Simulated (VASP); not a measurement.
Set up this calculation in VASP 6.6.1, as the native input.

```
Task                   : single point
Functional             : PBE
Potentials or basis    : VASP PAW PBE potentials, release 64 (Ni)
Cutoff                 : 520 eV
k mesh                 : 18 × 18 × 18
Occupations            : fermi-dirac, width 0.08 eV
Spin                   : non-collinear spin, typed start, spin-orbit coupling
Starting moments       : [[0.0, 0.0, 1.5]] μB
Dipole correction      : no
Further INCAR settings : ALGO = Normal; EDIFF = 1e-06; NBANDS = 21
```

The structure of Ni lies in POSCAR:

```
Ni
1.0
    0.0000000000      1.7596086113      1.7596086113
    1.7596086113      0.0000000000      1.7596086113
    1.7596086113      1.7596086113      0.0000000000
Ni
1
Direct
    0.0000000000      0.0000000000      0.0000000000
```

These files were run (other wordings do the same):

INCAR

```
  PREC = Accurate
  ENCUT = 520
  EDIFF = 1E-6
  ISMEAR = -1
  SIGMA = 0.08
  LREAL = False
  LASPH = True
  NELM = 150
  ALGO = Normal
  ISIF = 2
  LWAVE = False
  LCHARG = False
  MAGMOM = 0 0 1.5
  LORBIT = 11
  LSORBIT = True
  GGA_COMPAT = False
  LORBMOM = True
  LMAXMIX = 4
  GGA = PE
  NBANDS = 21
```

KPOINTS

```
regular mesh
0
Gamma
  18 18 18
```

Potentials or basis: VASP PAW PBE potentials, release 64 (Ni).

Launch:

```bash
$ cat potpaw_PBE.64/Ni/POTCAR > POTCAR
$ mpirun -np 1 vasp_ncl > vasp.out
```

Results of the run:

```
Pressure                                              : 0.0 GPa
Net moment                                            : 0.61 μB per cell
Valence electrons inside the program's atomic spheres : Ni 9.31
```

It took 9.1 min on 1 thread of Intel(R) Xeon(R) Platinum 8259CL CPU @ 2.50GHz (Skylake/Cascade Lake) (shared host), peak memory 0.36 GiB.
